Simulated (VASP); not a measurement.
Wanted: the native input for a VASP 6.6.1 run.

```
Task                   : single point
Functional             : PBE
Potentials or basis    : VASP PAW PBE potentials, release 64 (Pb_d, Sn_d, O)
Cutoff                 : 520 eV
k mesh                 : 6 × 6 × 6
Occupations            : fermi-dirac, width 0.02 eV
Spin                   : non-collinear spin, zero start, spin-orbit coupling
Starting moments       : [[0.0, 0.0, 0.0], [0.0, 0.0, 0.0], [0.0, 0.0, 0.0], [0.0, 0.0, 0.0]] μB
Dipole correction      : no
Further INCAR settings : ALGO = Normal; EDIFF = 1e-07; NBANDS = 54
```

The structure of SnPbO2 lies in POSCAR:

```
SnPbO2
1.0
    3.8682734985      0.0000000000      0.0000000000
    0.0000000000      3.8682734985      0.0000000000
    0.0000000000      0.0000000000      4.8975259038
Pb Sn O
1 1 2
Direct
    0.0000000000      0.0000000000      0.2543065904
    0.5000000000      0.5000000000      0.7752054720
    0.5000000000      0.0000000000     -0.0147560312
    0.0000000000      0.5000000000     -0.0147560312
```

These files were run (other wordings do the same):

INCAR

```
ALGO     = Normal         # electronic algorithm
EDIFF    = 1E-7           # SCF threshold, eV
ENCUT    = 520            # plane-wave cutoff, eV
GGA      = PE             # functional
GGA_COMPAT= F            
ISIF     = 2              # what is computed and relaxed
ISMEAR   = -1             # smearing method
LASPH    = T              # aspherical terms in the spheres
LCHARG   = T              # write CHGCAR
LNONCOLLINEAR= T              # non-collinear magnetism
LORBIT   = 11             # projections on sites
LORBMOM  = T            
LREAL    = F              # projectors in reciprocal space
LSORBIT  = T              # spin-orbit coupling
LVHAR    = T            
LWAVE    = F              # write WAVECAR
MAGMOM   = 0 0 0 0 0 0 0 0 0 0 0 0 # initial moments
NBANDS   = 54             # bands
NELM     = 150            # most SCF steps
PREC     = Accurate       # precision mode
SIGMA    = 0.02           # smearing width, eV
```

KPOINTS

```
k-points
0
Gamma
  6 6 6
```

Potentials or basis: VASP PAW PBE potentials, release 64 (Pb_d, Sn_d, O).

Launch:

```sh
$ cat potpaw_PBE.64/Pb_d/POTCAR potpaw_PBE.64/Sn_d/POTCAR potpaw_PBE.64/O/POTCAR > POTCAR
$ mpirun -np 1 vasp_ncl > vasp.out
```

Results of the run:

```yaml
Pressure: 5.0 GPa
Largest_force: 0.579 eV/Å
Net_moment: 0.00 μB per cell
Valence_electrons_inside_the_program's_atomic_spheres: Pb 11.89; Sn 12.16; O 5.00
```

Caveat: the cell stands under pressure.

It used 570 s of CPU time on 1 thread of Intel Xeon 8481C, with other jobs on the host.
